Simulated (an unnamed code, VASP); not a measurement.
# Al: VASP beside the unnamed code

```xyz
2
Lattice="2.7017 0.0000 0.0000 -1.3509 2.3398 0.0000 0.0000 0.0000 4.1800" Properties=species:S:1:pos:R:3 pbc="T T T"
Al    0.0000    1.5598    1.0450
Al    1.3509    0.7799    3.1350
```

Alike in both runs: task relaxation of cell and atoms; functional r2SCAN; k mesh 12 × 12 × 6; occupations gaussian, width 0.1 eV; no spin polarisation.

|  | VASP | unnamed code |
| --- | --- | --- |
| version | VASP 6.6.1 | unnamed code |
| potentials or method | VASP PAW PBE potentials, release 64 (Al), cutoff 600 eV | scalar-relativistic, plane waves, PAW |
| valence electrons in the cell | 6 | 6 |

|  | VASP | unnamed code | unnamed code less VASP |
| --- | --- | --- | --- |
| gap on the k mesh at the Fermi level, each at its own relaxed structure (eV) | none | none | - |
| relaxed volume (Å³/atom) | 15.96 | 15.97 | +0.009 |
| relaxed cell length with the largest relative difference (Å) | 4.640 | 4.637 | -0.0035 |

VASP's potentials were made for PBE, not for r2SCAN. A gap of «none» marks a metal or a gap that the smearing closes.

Noted on VASP's run: the volume moved by over 15 %.

Time and hardware:

|  | VASP | unnamed code |
| --- | --- | --- |
| wall time | not given | 5.6 s |
| run on | 1 core | 1 thread |
| processor | Intel Xeon 8259CL | AMD EPYC 9R45 (Zen 5) |
| launch command | `mpirun -np 1 vasp_std > vasp.out` | `dft run input.yaml --threads 1 --pin off --max-ram 2560MiB --backend cpu --events-out ev --progress --plain --runs-dir out` |

Each time is that of a single run on a host shared with other jobs, which can slow it. The unnamed code's time covers its whole relaxation, of 6 steps. The unnamed code was a development build.
